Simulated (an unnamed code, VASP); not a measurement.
Two plane-wave programs on AlN

INCAR

```
ALGO = Normal
DIPOL = 0.5 0.5 0.500
EDIFF = 1E-7
EDIFFG = -0.02
ENCUT = 520
GGA = PS
IBRION = 2
IDIPOL = 3
ISIF = 2
ISMEAR = 0
KPAR = 4
LASPH = T
LCHARG = F
LDIPOL = T
LREAL = Auto
LWAVE = F
NELM = 80
NSW = 80
PREC = Accurate
SIGMA = 0.05
```

Contents of KPOINTS:

```
k-points
0
Gamma
  9 6 1
```

Contents of POSCAR:

```
AlN
1.0
    3.1138126630      0.0000000000      0.0000000000
    0.0000000000      4.9833864622      0.0000000000
    0.0000000000      0.0000000000     26.6854437649
Al N
10 10
Direct
    0.0000000000      0.0009968572      0.2810520996
    0.5000000000      0.5009968572      0.3147363920
    0.5000000000      0.0009968572      0.3821049767
    0.0000000000      0.5009968572      0.4157892691
    0.0000000000      0.0009968572      0.4831578538
    0.5000000000      0.5009968572      0.5168421462
    0.5000000000      0.0009968572      0.5842107309
    0.0000000000      0.5009968572      0.6178950233
    0.0000000000      0.0009968572      0.6852636080
    0.5000000000      0.5009968572      0.7189479004
    0.0000000000      0.6190031428      0.2810520996
    0.5000000000      0.1190031428      0.3147363920
    0.5000000000      0.6190031428      0.3821049767
    0.0000000000      0.1190031428      0.4157892691
    0.0000000000      0.6190031428      0.4831578538
    0.5000000000      0.1190031428      0.5168421462
    0.5000000000      0.6190031428      0.5842107309
    0.0000000000      0.1190031428      0.6178950233
    0.0000000000      0.6190031428      0.6852636080
    0.5000000000      0.1190031428      0.7189479004
```

Input for the unnamed code:

```yaml
crystal:
  lattice:
    - [3.113812663, 0.0, 0.0]
    - [0.0, 4.9833864622, 0.0]
    - [0.0, 0.0, 26.6854437649]
  atoms:
    - { symbol: Al, position: [0.0, 0.0009968572, 0.2810520996] }
    - { symbol: "N", position: [0.0, 0.6190031428, 0.2810520996] }
    - { symbol: Al, position: [0.5, 0.5009968572, 0.314736392] }
    - { symbol: "N", position: [0.5, 0.1190031428, 0.314736392] }
    - { symbol: Al, position: [0.5, 0.0009968572, 0.3821049767] }
    - { symbol: "N", position: [0.5, 0.6190031428, 0.3821049767] }
    - { symbol: Al, position: [0.0, 0.5009968572, 0.4157892691] }
    - { symbol: "N", position: [0.0, 0.1190031428, 0.4157892691] }
    - { symbol: Al, position: [0.0, 0.0009968572, 0.4831578538] }
    - { symbol: "N", position: [0.0, 0.6190031428, 0.4831578538] }
    - { symbol: Al, position: [0.5, 0.5009968572, 0.5168421462] }
    - { symbol: "N", position: [0.5, 0.1190031428, 0.5168421462] }
    - { symbol: Al, position: [0.5, 0.0009968572, 0.5842107309] }
    - { symbol: "N", position: [0.5, 0.6190031428, 0.5842107309] }
    - { symbol: Al, position: [0.0, 0.5009968572, 0.6178950233] }
    - { symbol: "N", position: [0.0, 0.1190031428, 0.6178950233] }
    - { symbol: Al, position: [0.0, 0.0009968572, 0.685263608] }
    - { symbol: "N", position: [0.0, 0.6190031428, 0.685263608] }
    - { symbol: Al, position: [0.5, 0.5009968572, 0.7189479004] }
    - { symbol: "N", position: [0.5, 0.1190031428, 0.7189479004] }
basis:
  ecutwfc: 420
kpoints:
  mp_grid: { grid: [9, 6, 1] }
hamiltonian:
  xc: pbesol
scf:
  occupations: { method: gaussian, width: 0.05 }
output:
  forces: true
  eigenvalues: true
  write_density: true
  write_potential: true
  elf: true
  volumetric_format: npy
relax:
  adjacent_minimum: "off"
  f_tol: 0.02
  max_steps: 60
efield:
  axis: 3
  dipole_correction: true
```

Alike in both runs: task relaxation of the atoms; functional PBEsol; k mesh 9 × 6 × 1; occupations gaussian, width 0.05 eV; no spin polarisation.

|  | VASP | unnamed code |
| --- | --- | --- |
| version | VASP 6.6.1 | unnamed code |
| potentials or method | VASP PAW PBE potentials, release 64 (Al, N) | scalar-relativistic, plane waves, PAW |
| plane-wave cutoff (eV) | 520 | 420 |
| valence electrons in the cell | 80 | 80 |

|  | VASP | unnamed code | unnamed code less VASP |
| --- | --- | --- | --- |
| gap on the k mesh at the Fermi level, each at its own relaxed structure (eV) | 2.74 | 2.75 | +0.012 |

VASP's potentials were made for PBE, not for PBEsol. The unnamed code's warnings: xc potential rough in thin density.

Time and hardware:

|  | unnamed code | VASP |
| --- | --- | --- |
| wall time | 119 s | not given |
| run on | 2 threads | 4 cores (one MPI rank each) |
| processor | Intel Xeon 6975P-C (Granite Rapids) | Intel Xeon Platinum 8488C (Sapphire Rapids) |
| launch command | `dft run input.yaml --threads 2 --pin off --max-ram 5120MiB --backend cpu --events-out ev --progress --plain --runs-dir out` | `mpirun -np 4 vasp_std > vasp.out` |

Each time is that of a single run on a host shared with other jobs, which can slow it. The unnamed code's time covers its whole relaxation, of 6 steps. The unnamed code was a development build.
